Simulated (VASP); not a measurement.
Set up this calculation in VASP 6.6.1, as the native input.

```yaml
Task: relaxation of cell and atoms
Functional: PBE
Potentials_or_basis: VASP PAW PBE potentials, release 64 (Zn, Cl)
Cutoff: 500 eV
k_mesh: 5 × 5 × 5
Occupations: gaussian, width 0.2 eV
Spin: no spin polarisation
Dipole_correction: no
Further_INCAR_settings: ALGO = Normal; EDIFF = 1e-07; IBRION = 2; EDIFFG = -0.08; NSW = 36; ISIF = 3
```

The structure of Zn2Cl lies in POSCAR:

```
Zn2Cl
1.0
    2.3395394100      1.3507337100      3.7105238100
   -2.3395394100      1.3507337100      3.7105238100
    0.0000000000     -2.7014674200      3.7105238100
Zn Cl
2 1
Direct
    0.6868963000      0.6868963000      0.6868963000
    0.3766402600      0.3766402600      0.3766402600
    0.2043772100      0.2043772100      0.2043772100
```

The cell was generated, and may not be a known phase.

One way to write it, as run:

INCAR

```
SYSTEM = Zn2Cl
  PREC = Accurate
  ENCUT = 500
  EDIFF = 1E-7
  ISMEAR = 0
  SIGMA = 0.2
  LREAL = .FALSE.
  LASPH = .TRUE.
  NELM = 120
  ALGO = Normal
  ISIF = 3
  LWAVE = .FALSE.
  LCHARG = .FALSE.
  GGA = PE
  IBRION = 2
  NSW = 36
  EDIFFG = -0.08
  GGA_COMPAT = .FALSE.
  NELMIN = 4
```

KPOINTS

```
regular mesh
0
G
  5 5 5
  0 0 0
```

Potentials or basis: VASP PAW PBE potentials, release 64 (Zn, Cl).

Launch:

```bash
$ cat potpaw_PBE.64/Zn/POTCAR potpaw_PBE.64/Cl/POTCAR > POTCAR
$ mpirun -np 1 vasp_std > vasp.out
```

Results of the run:

```yaml
Relaxed_volume: 24.89 Å³/atom
Relaxed_cell: a = 5.269 Å, b = 5.269 Å, c = 5.269 Å, α = 48.27°, β = 48.27°, γ = 48.27°
Space_group_after_relaxing_to_0.1_Å: R3m (No. 160)
Energy_gained_by_relaxing: 472.4 meV/atom
Ionic_steps: 12
Pressure_after_relaxing: 0.0 GPa
Largest_force_after_relaxing: 0.067 eV/Å
Band_gap_on_the_k_mesh: zero (an odd number of electrons rules out a gap without spin polarisation)
```

Caveat: the relaxation stopped at a loose force limit of 0.08 eV/Å, so its end isn't a converged minimum.

Wall time 3.5 min on 1 thread of Intel Xeon 8481C, on a shared host, peak memory 0.22 GiB.
